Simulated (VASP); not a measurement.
The system is Tm2GeF2.

```
CELL_PARAMETERS angstrom
5.05479 0.00000 0.00000
0.00000 5.05479 0.00000
0.00000 0.00000 4.02993
ATOMIC_POSITIONS crystal
Tm 0.00000 0.50000 0.50000
Tm 0.50000 0.00000 0.50000
Ge 0.50000 0.50000 0.00000
F 0.00000 0.00000 0.00000
F 0.50000 0.50000 0.50000
```

The cell was generated, and may not be a known phase.

| Property | Result |
| --- | --- |
| Program | VASP 6.6.1 |
| Task | relaxation of cell and atoms |
| Functional | PBE |
| Potentials or basis | VASP PAW PBE potentials, release 64 (Tm_3, Ge_d, F), 4f in core |
| Cutoff | 600 eV |
| k mesh | 3 × 3 × 3 |
| Occupations | gaussian, width 0.15 eV |
| Spin | no spin polarisation |

At the start: pressure 0.0 GPa; volume 20.59 Å³/atom.

Task: How do energy, volume and symmetry change on relaxing?

Result: Over 6 steps the energy falls by 36.7 meV/atom and the volume is 20.17 Å³/atom (-2.1 %); space group P4/mmm (No. 123, to 0.1 Å) before and after.

The path:
| step | energy change (eV) | largest force (eV/Å) | pressure (GPa) | volume (Å³) |
| --- | --- | --- | --- | --- |
| 1 | 0.0000 | 0.0000 | 0.02 | 102.97 |
| 2 | -0.1513 | 0.0000 | -0.73 | 102.89 |
| 3 | -0.1624 | 0.0000 | -0.87 | 102.54 |
| 4 | -0.1786 | 0.0000 | -0.83 | 102.74 |
| 5 | -0.1787 | 0.0000 | -0.89 | 102.72 |
| 6 | -0.1833 | 0.0000 | 0.10 | 100.84 |

Final structure:
```
CELL_PARAMETERS angstrom
4.86265 0.00000 0.00000
0.00000 4.86265 0.00000
0.00000 0.00000 4.26459
ATOMIC_POSITIONS crystal
Tm 0.00000 0.50000 0.50000
Tm 0.50000 0.00000 0.50000
Ge 0.50000 0.50000 0.00000
F 0.00000 0.00000 0.00000
F 0.50000 0.50000 0.50000
```

Caveat: the k points lie up to 0.49 Å⁻¹ apart in the final cell, too coarse for converged energies and pressures of a metal; the run has no spin polarisation.

Run time: the PBE cell relaxation behind this (5 atoms in its input) took 65 s of wall time on one MPI rank of Intel Xeon 6975P-C (Granite Rapids). The command was `mpirun -np 1 vasp_std > vasp.out`. The host was shared with other jobs.
